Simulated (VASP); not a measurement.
# Sb in VASP: further runs

The runs below take Sb through single point, with r2SCAN, PBE.

Program: VASP 6.6.1. These are calculated values, not measurements. Logs are shortened: lines on timing, memory, paths and dates and some standing lists are left out, and cuts for length are marked.

### 1 The cell of the first run

The cell holds a slab with vacuum, 2 atoms: a = 4.097 Å, b = 4.097 Å, c = 23.229 Å, α = 90.00°, β = 90.00°, γ = 120.00°.

### 2 Single point, r2SCAN

POSCAR reads:

```
Sb
1.0
    4.0972880560      0.0000000000      0.0000000000
   -2.0486440280      3.5483555430      0.0000000000
    0.0000000000      0.0000000000     23.2290776210
Sb
2
Direct
    0.3333333333      0.6666666667      0.5347525381
    0.0000000000      0.0000000000      0.4652474619
```

INCAR.step1 reads:

```
PREC     = Accurate       # precision mode
ENCUT    = 440            # plane-wave cutoff, eV
ISMEAR   = 0              # smearing method
SIGMA    = 0.02           # smearing width, eV
LREAL    = False          # projectors in reciprocal space
LASPH    = True           # aspherical terms in the spheres
NELM     = 120            # most SCF steps
LDIPOL   = True         
IDIPOL   = 3            
DIPOL    = 0.5 0.5 0.500
NBANDS   = 12             # bands
GGA      = PE             # functional
ALGO     = Normal         # electronic algorithm
EDIFF    = 1E-5           # SCF threshold, eV
LWAVE    = True           # write WAVECAR
LCHARG   = False          # write CHGCAR
GGA_COMPAT= False        
NELMDL   = -8
```

INCAR.step2 reads:

```
PREC     = Accurate       # precision mode
ENCUT    = 440            # plane-wave cutoff, eV
EDIFF    = 1E-6           # SCF threshold, eV
ISMEAR   = 0              # smearing method
SIGMA    = 0.02           # smearing width, eV
LREAL    = False          # projectors in reciprocal space
LASPH    = True           # aspherical terms in the spheres
NELM     = 120            # most SCF steps
ALGO     = Normal         # electronic algorithm
ISIF     = 2              # what is computed and relaxed
LWAVE    = False          # write WAVECAR
LCHARG   = True           # write CHGCAR
LDIPOL   = True         
IDIPOL   = 3            
DIPOL    = 0.5 0.5 0.500
METAGGA  = R2SCAN         # meta-GGA
LMIXTAU  = True         
LELF     = True           # ELF
LVHAR    = True         
LVACPOTAV= True         
NBANDS   = 12             # bands
ISTART   = 1            
GGA_COMPAT= False
```

KPOINTS reads:

```
regular mesh
0
Gamma
  9 9 1
```

Potentials or basis: VASP PAW PBE potentials, release 64 (Sb).

Launch:

```bash
$ cat potpaw_PBE.64/Sb/POTCAR > POTCAR
$ cp INCAR.step1 INCAR
$ mpirun -np 1 vasp_std > vasp.out
$ cp INCAR.step2 INCAR
$ mpirun -np 1 vasp_std > vasp.out
```

OUTCAR:

```text
PREC = Accurate
   ENCUT = 440
   EDIFF = 1E-6
   ISMEAR = 0
   LREAL = False
   LASPH = True
   NELM = 120
   ISIF = 2
   METAGGA = R2SCAN
   ISTART = 1

 ion  position               nearest neighbor table
   1  0.333  0.667  0.535-   2 2.86   2 2.86   2 2.86
   2  0.000  0.000  0.465-   1 2.86   1 2.86   1 2.86

  LATTYP: Found a hexagonal cell.
 ALAT       =     4.0972880560
 C/A-ratio  =     5.6693786972

  Lattice vectors:

 A1 = (   4.0972880560,   0.0000000000,   0.0000000000)
 A2 = (  -2.0486440280,   3.5483555430,   0.0000000000)
 A3 = (   0.0000000000,   0.0000000000,  23.2290776210)

Analysis of symmetry for initial positions (statically):
=====================================================================
 Subroutine PRICEL returns:
 Original cell was already a primitive cell.

 Routine SETGRP: Setting up the symmetry group for a
 hexagonal supercell.

 Subroutine GETGRP returns: Found 12 space group operations
 (whereof  6 operations were pure point group operations)
 out of a pool of 24 trial point group operations.

The static configuration has the point symmetry C_3v.
 The point group associated with its full space group is D_3d.

Analysis of symmetry for dynamics (positions and initial velocities):
=====================================================================
 Subroutine PRICEL returns:
 Original cell was already a primitive cell.

 Routine SETGRP: Setting up the symmetry group for a
 hexagonal supercell.

 Subroutine GETGRP returns: Found 12 space group operations
 (whereof  6 operations were pure point group operations)
 out of a pool of 24 trial point group operations.

The dynamic configuration has the point symmetry C_3v.
 The point group associated with its full space group is D_3d.

 Subroutine INISYM returns: Found 12 space group operations
 (whereof  6 operations are pure point group operations),
 and found     1 'primitive' translations

----------------------------------------------------------------------------------------

                                     Primitive cell

  volume of cell :     337.7191

  direct lattice vectors                    reciprocal lattice vectors
     4.097288056  0.000000000  0.000000000     0.244063875  0.140910344  0.000000000
    -2.048644028  3.548355543  0.000000000     0.000000000  0.281820688  0.000000000
     0.000000000  0.000000000 23.229077621     0.000000000  0.000000000  0.043049492

  length of vectors
     4.097288056  4.097288056 23.229077621     0.281820688  0.281820688  0.043049492

  position of ions in fractional coordinates (direct lattice)
     0.333333333  0.666666667  0.534752538
     0.000000000  0.000000000  0.465247462

  ion indices of the primitive-cell ions
   primitive index   ion index
                 1           1
                 2           2

----------------------------------------------------------------------------------------

 KPOINTS: regular mesh

Automatic generation of k-mesh.
 Grid dimensions read from file:
 generate k-points for:    9    9    1

 Generating k-lattice:

  Cartesian coordinates                     Fractional coordinates (reciprocal lattice)
     0.027118208  0.015656705  0.000000000     0.111111111  0.000000000  0.000000000
     0.000000000  0.031313410  0.000000000     0.000000000  0.111111111  0.000000000
     0.000000000  0.000000000  0.043049492     0.000000000  0.000000000  1.000000000

  Length of vectors
     0.031313410  0.031313410  0.043049492

  Shift w.r.t. Gamma in fractional coordinates (k-lattice)
     0.000000000  0.000000000  0.000000000

 Subroutine IBZKPT returns following result:
 ===========================================

 Found     12 irreducible k-points:

 Following reciprocal coordinates:
            Coordinates               Weight
  0.000000  0.000000  0.000000      1.000000
  0.111111 -0.000000  0.000000      6.000000
  0.222222 -0.000000  0.000000      6.000000
  0.333333 -0.000000  0.000000      6.000000
  0.444444 -0.000000  0.000000      6.000000
  0.111111  0.111111  0.000000      6.000000
  0.222222  0.111111  0.000000     12.000000
  0.333333  0.111111  0.000000     12.000000
  0.444444  0.111111  0.000000      6.000000
  0.222222  0.222222  0.000000      6.000000
  0.333333  0.222222  0.000000     12.000000
  0.333333  0.333333  0.000000      2.000000
   k-points           NKPTS =     12   k-points in BZ     NKDIM =     12   number of bands    NBANDS=     12
   number of dos      NEDOS =    301   number of ions     NIONS =      2
   total plane-waves  NPLWV = 125440
   dimension x,y,z NGX =    28 NGY =   28 NGZ =  160
   dimension x,y,z NGXF=    56 NGYF=   56 NGZF=  320
   ions per type =               2
   NGX,Y,Z   is equivalent  to a cutoff of  11.36, 11.36, 11.45 a.u.
   NGXF,Y,Z  is equivalent  to a cutoff of  22.72, 22.72, 22.90 a.u.
 SYSTEM =  unknown system
   PREC   = accura    normal or accurate (medium, high low for compatibility)
   ISTART =      1    job   : 0-new  1-cont  2-samecut
   ICHARG =      0    charge: 1-file 2-atom 10-const
   ISPIN  =      1    spin polarized calculation?
   LNONCOLLINEAR =      F non collinear calculations
   LSORBIT =      F    spin-orbit coupling
   LASPH  =      T    aspherical Exc in radial PAW
   ENCUT  =  440.0 eV  32.34 Ry    5.69 a.u.   7.01  7.01 39.73*2*pi/ulx,y,z
   NELM   =    120;   NELMIN=  2; NELMDL=  0     # of ELM steps
   EDIFF  = 0.1E-05   stopping-criterion for ELM
   LREAL  =      F    real-space projection
   EDIFFG = 0.1E-04   stopping-criterion for IOM
   NSW    =      0    number of steps for IOM
   IBRION =     -1    ionic relax: 0-MD 1-quasi-New 2-CG
   NFREE  =      0    steps in history (QN), initial steepest desc. (CG)
   ISIF   =      2    stress and relaxation
   ISYM   =      2    0-nonsym 1-usesym 2-fastsym
   POTIM  = 0.5000    time-step for ionic-motion
   TEBEG  =    0.0;   TEEND  =   0.0 temperature during run
   PSTRESS=    0.0 pullay stress
   NELECT =      10.0000    total number of electrons
   NUPDOWN=      -1.0000    fix difference up-down
   EMIN   =  10.00;   EMAX   =-10.00  energy-range for DOS
   EFERMI =   0.00;   METHOD = LEGACY
   ISMEAR =     0;   SIGMA  =   0.02  broadening in eV -4-tet -1-fermi 0-gaus
   EFERMI_NEDOS =   21; number of points for ismear=-14 and -15
   IALGO  =     38    algorithm
   IMIX   =      4    mixing-type and parameters
     AMIX     =   0.40;   BMIX     =  1.00
     AMIX_MAG =   1.60;   BMIX_MAG =  1.00
  volume/ion in A,a.u.               =     168.86      1139.52
  Fermi-wavevector in a.u.,A,eV,Ry     =   0.506473  0.957095  3.490097  0.256515
  Thomas-Fermi vector in A             =   1.517512
   LORBIT       =      0    0 simple, 1 ext, 2 COOP (PROOUT), +10 PAW based schemes
   METAGGA = R2SCAN    functional components
   LHFCALC =     F    Hartree Fock is set to
   AEXX    =    0.0000 exact exchange contribution
   IVDW    =     0    specifies the selected vdW correction
   LEPSILON=     F    determine dielectric tensor
   LRPA    =     F    only Hartree local field effects (RPA)
 non-spin polarized calculation
 Gauss-broadening in eV      SIGMA  =   0.02
  energy-cutoff  :      440.00
  volume of cell :      337.72
 maximum number of plane-waves:      7129
 NGX is ok and might be reduce to    28

 number of electron       9.9999999 magnetization

 dipolmoment           0.000000      0.000000     -0.000000 electrons x Angstroem

 Free energy of the ion-electron system (eV)
  ---------------------------------------------------
  ext. energy  EPLUGINS =         0.00000000
  ---------------------------------------------------
  free energy    TOTEN  =       -51.22611194 eV

  energy without entropy =      -51.22611194  energy(sigma->0) =      -51.22611194

 E-fermi :  -2.9682     XC(G=0):  -2.2528

 val. band max:       -3.1024609015   @ k =   0.0000   0.0000   0.0000
 cond. band min:      -1.5046908142   @ k =   0.3333  -0.0000   0.0000
 fundamental gap:      1.5977700873
 Fermi energy:        -2.9682172862

 k-point     1 :       0.0000    0.0000    0.0000
  band No.  band energies     occupation
      1     -14.9163      2.00000
      2      -9.4305      2.00000
      3      -3.5931      2.00000
      4      -3.1025      2.00000
      5      -3.1025      2.00000
      6      -1.0884      0.00000
      7      -0.0435      0.00000
      8      -0.0435      0.00000
      9       1.8986      0.00000
     10       2.0403      0.00000
     11       2.5813      0.00000
     12       2.9142      0.00000

 k-point     2 :       0.1111   -0.0000    0.0000
  band No.  band energies     occupation
      1     -14.7752      2.00000
      2      -9.4249      2.00000
      3      -4.2146      2.00000
      4      -3.5412      2.00000
      5      -3.4052      2.00000
      6      -0.6831      0.00000
      7       0.1654      0.00000
      8       0.2560      0.00000
      9       2.0664      0.00000
     10       2.1855      0.00000
     11       2.7124      0.00000
     12       3.0664      0.00000

 k-point     3 :       0.2222   -0.0000    0.0000
  band No.  band energies     occupation
      1     -14.3605      2.00000
      2      -9.5394      2.00000
      3      -5.5949      2.00000
      4      -3.9786      2.00000
      5      -3.5080      2.00000
      6      -1.3101      0.00000
      7       0.6998      0.00000
      8       0.8881      0.00000
      9       2.4129      0.00000
     10       2.6299      0.00000
     11       3.0811      0.00000
     12       3.4527      0.00000
[... 106 lines left out ...]
 k-point    11 :       0.3333    0.2222    0.0000
  band No.  band energies     occupation
      1     -12.5879      2.00000
      2     -11.1839      2.00000
      3      -6.4815      2.00000
      4      -5.3882      2.00000
      5      -4.4152      2.00000
      6      -0.9270      0.00000
      7       0.4130      0.00000
      8       1.0079      0.00000
      9       3.4576      0.00000
     10       4.5221      0.00000
     11       4.6546      0.00000
     12       4.9200      0.00000

 k-point    12 :       0.3333    0.3333    0.0000
  band No.  band energies     occupation
      1     -11.8684      2.00000
      2     -11.8684      2.00000
      3      -6.7973      2.00000
      4      -4.8911      2.00000
      5      -4.8911      2.00000
      6      -1.2716      0.00000
      7       0.9824      0.00000
      8       0.9824      0.00000
      9       4.2192      0.00000
     10       4.8576      0.00000
     11       4.8576      0.00000
     12       5.2620      0.00000

------------------------ aborting loop because EDIFF is reached ----------------------------------------

 vacuum level on the upper side and lower side of the slab       (xc-potential included)        -0.051        -0.050

  FORCE on cell =-STRESS in cart. coord.  units (eV):
  Direction    XX          YY          ZZ          XY          YZ          ZX
  --------------------------------------------------------------------------------------
  -------------------------------------------------------------------------------------
  Total        0.0545793      0.0545793      0.1595640      0.0000000     -0.0000000     -0.0000000
  in kB        0.2589301      0.2589301      0.7569895      0.0000000     -0.0000000     -0.0000000
  external PRESSURE =       0.4249499 kB  Pullay stress =       0.0000000 kB

 VOLUME and BASIS-vectors are now :
 -----------------------------------------------------------------------------
  energy-cutoff  :      440.00
  volume of cell :      337.72
      direct lattice vectors                 reciprocal lattice vectors
     4.097288056  0.000000000  0.000000000     0.244063875  0.140910344  0.000000000
    -2.048644028  3.548355543  0.000000000     0.000000000  0.281820688  0.000000000
     0.000000000  0.000000000 23.229077621     0.000000000  0.000000000  0.043049492

 POSITION                                       TOTAL-FORCE (eV/Angst)
 -----------------------------------------------------------------------------------
     -0.00000      2.36557     12.42181        -0.000000     -0.000000      0.102456
      0.00000      0.00000     10.80727         0.000000      0.000000     -0.102456
 -----------------------------------------------------------------------------------
    total drift:                                0.000000      0.000000      0.000001

  FREE ENERGIE OF THE ION-ELECTRON SYSTEM (eV)
  ---------------------------------------------------
  free  energy   TOTEN  =       -51.2261119379 eV

  energy  without entropy=      -51.2261119379  energy(sigma->0) =      -51.22611194

 vacuum level on the upper side and lower side of the slab         2.055         2.055
```

It took 3.5 min on 1 thread of Intel Xeon 8481C, shared host; peak memory 0.39 GiB.

Results:

| Item | Value |
| --- | --- |
| Free energy | -51.2261 eV |
| Largest force | 0.102 eV/Å |
| Band gap on the k mesh | 1.60 eV (least direct gap 2.01 eV) |
| Ionisation potential of the upper face | 5.16 eV |

Forces in eV/Å, atoms in the order of the input:
```
Sb   0.000  0.000  0.102
Sb   0.000  0.000 -0.102
```

Caveat: the PAW data sets were made with another functional, which shifts forces and pressure a little; spin-orbit coupling is left out, which moves the levels of the heavy elements.

### 3 Single point, PBE

This run uses another cell than the first one.

INCAR reads:

```
SYSTEM = Sb
ALGO     = Normal         ! electronic algorithm
DIPOL    = 0.5 0.5 0.500
EDIFF    = 1E-6           ! SCF threshold, eV
ENCUT    = 400            ! plane-wave cutoff, eV
GGA      = PE             ! functional
GGA_COMPAT= .FALSE.      
IDIPOL   = 3            
ISIF     = 2              ! what is computed and relaxed
ISMEAR   = 0              ! smearing method
LASPH    = .TRUE.         ! aspherical terms in the spheres
LCHARG   = .FALSE.        ! write CHGCAR
LDIPOL   = .TRUE.       
LREAL    = .FALSE.        ! projectors in reciprocal space
LWAVE    = .FALSE.        ! write WAVECAR
NBANDS   = 12             ! bands
NELM     = 120            ! most SCF steps
NELMDL   = -8           
PREC     = Accurate       ! precision mode
SIGMA    = 0.02           ! smearing width, eV
```

KPOINTS reads:

```
k-points
0
G
  9 9 1
  0 0 0
```

POSCAR reads:

```
Sb
1.0
    4.1233666810      0.0000000000      0.0000000000
   -2.0616833400      3.5709402950      0.0000000000
    0.0000000000      0.0000000000     23.2664001010
Sb
2
Direct
    0.3333333333      0.6666666667      0.5350978244
    0.0000000000      0.0000000000      0.4649021756
```

Potentials or basis: VASP PAW PBE potentials, release 64 (Sb).

Launch:

```bash
$ cat potpaw_PBE.64/Sb/POTCAR > POTCAR
$ mpirun -np 1 vasp_std > vasp.out
```

It took 50 s on 1 thread of Intel Xeon 8481C, shared host; peak memory 0.33 GiB.

It converged, with:

```yaml
Free_energy: -8.1045 eV
Largest_force: 0.085 eV/Å
Band_gap_on_the_k_mesh: 1.32 eV (least direct gap 1.56 eV)
```

Forces on the atoms (eV/Å):
```
Sb   0.000  0.000  0.085
Sb   0.000  0.000 -0.085
```

Levels at points of the mesh, in eV from the valence-band top:
```csv
k point,band 2,band 3,band 4,band 5,band 6,band 7,band 8,band 9
"(0.00, 0.00, 0.00)",-6.23,-0.53,0.00,0.00,1.56,2.81,2.81,4.35
```

Caveat: spin-orbit coupling is left out, which moves the levels of the heavy elements.
